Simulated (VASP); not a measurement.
Wanted: the native input for a VASP 6.6.1 run.

```
Task                   : single point
Functional             : PBE
Potentials or basis    : VASP PAW PBE potentials, release 64 (Mg, Te)
Cutoff                 : 600 eV
k mesh                 : 3 × 3 × 3
Occupations            : gaussian, width 0.2 eV
Spin                   : no spin polarisation
Dipole correction      : no
Further INCAR settings : ALGO = Normal; EDIFF = 1e-06; NBANDS = 24
```

The structure of Mg5Te3 lies in POSCAR:

```
Mg5Te3
1.0
    8.6854734590      0.0000000000      0.0000000000
    0.0000000000      8.6854734590      0.0000000000
    0.0000000000      0.0000000000      4.8817910672
Mg Te
5 3
Direct
    0.8259473932      0.5000000000      0.0000000000
    0.1740526068      0.5000000000      0.0000000000
    0.5000000000      0.8259473932      0.0000000000
    0.5000000000      0.1740526068      0.0000000000
    0.0000000000      0.0000000000      0.5000000000
    0.5000000000      0.5000000000      0.0000000000
    0.0000000000      0.5000000000      0.5000000000
    0.5000000000      0.0000000000      0.5000000000
```

The cell was generated, and may not be a known phase.

The input as run:

INCAR

```
  PREC = Accurate
  ENCUT = 600
  EDIFF = 1E-6
  ISMEAR = 0
  SIGMA = 0.2
  LREAL = False
  LASPH = True
  NELM = 120
  ALGO = Normal
  ISIF = 2
  LWAVE = False
  LCHARG = False
  GGA = PE
  NBANDS = 24
  GGA_COMPAT = False
```

KPOINTS

```
regular mesh
0
Gamma
  3 3 3
```

Potentials or basis: VASP PAW PBE potentials, release 64 (Mg, Te).

Launch:

```sh
$ cat potpaw_PBE.64/Mg/POTCAR potpaw_PBE.64/Te/POTCAR > POTCAR
$ mpirun -np 1 vasp_std > vasp.out
```

It gave:

| Quantity | Value |
| --- | --- |
| Pressure | 0.0 GPa |
| Largest force | 0.017 eV/Å |
| Band gap on the k mesh | zero (bands 14 and 15 overlap by 1.66 eV) |

Caveat: the k points lie up to 0.43 Å⁻¹ apart, too coarse for converged energies and pressures of a metal; spin-orbit coupling is left out, which moves the levels of the heavy elements.

It took 2.9 min on 1 thread of Intel Xeon 8481C, with other jobs on the host, peak memory 0.47 GiB.
